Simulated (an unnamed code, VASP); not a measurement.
# CO: VASP beside the unnamed code

```xyz
4
Lattice="3.3922 0.0000 0.0000 0.0000 3.3922 0.0000 0.0000 0.0000 4.2864" Properties=species:S:1:pos:R:3 pbc="T T T"
C     0.0000    1.6961    1.0077
C     1.6961    0.0000    3.2786
O     0.0000    0.0000    0.0000
O     1.6961    1.6961    0.0000
```

Alike in both runs: task relaxation of cell and atoms; functional PBE; k mesh 6 × 6 × 4; occupations gaussian, width 0.1 eV; no spin polarisation.

```csv
,VASP,unnamed code
version,VASP 6.6.1,unnamed code
potentials or method,"VASP PAW PBE potentials, release 64 (C, O), cutoff 600 eV","scalar-relativistic, plane waves, PAW"
valence electrons in the cell,20,20
```

|  | VASP | unnamed code | unnamed code less VASP |
| --- | --- | --- | --- |
| gap on the k mesh at the Fermi level, each at its own relaxed structure (eV) | none | none | - |
| relaxed volume (Å³/atom) | 9.34 | 9.32 | -0.014 |
| relaxed cell length with the largest relative difference (Å) | 3.837 | 3.826 | -0.0109 |

A gap of «none» marks a metal or a gap that the smearing closes.

The k mesh is coarse, so the values compare programs but aren't converged. Noted on VASP's run: the volume moved by over 15 %.

Run times:

- unnamed code: 18 s of wall time on 1 thread of an Arm Neoverse V1, started by `dft run input.yaml --threads 1 --pin off --max-ram 2560MiB --backend cpu --events-out ev --progress --plain --runs-dir out`.

Each time is that of a single run on a shared host, so it is rough. The unnamed code's time covers its whole relaxation, of 11 steps. The unnamed code was a development build. These times show the scale of the cost.
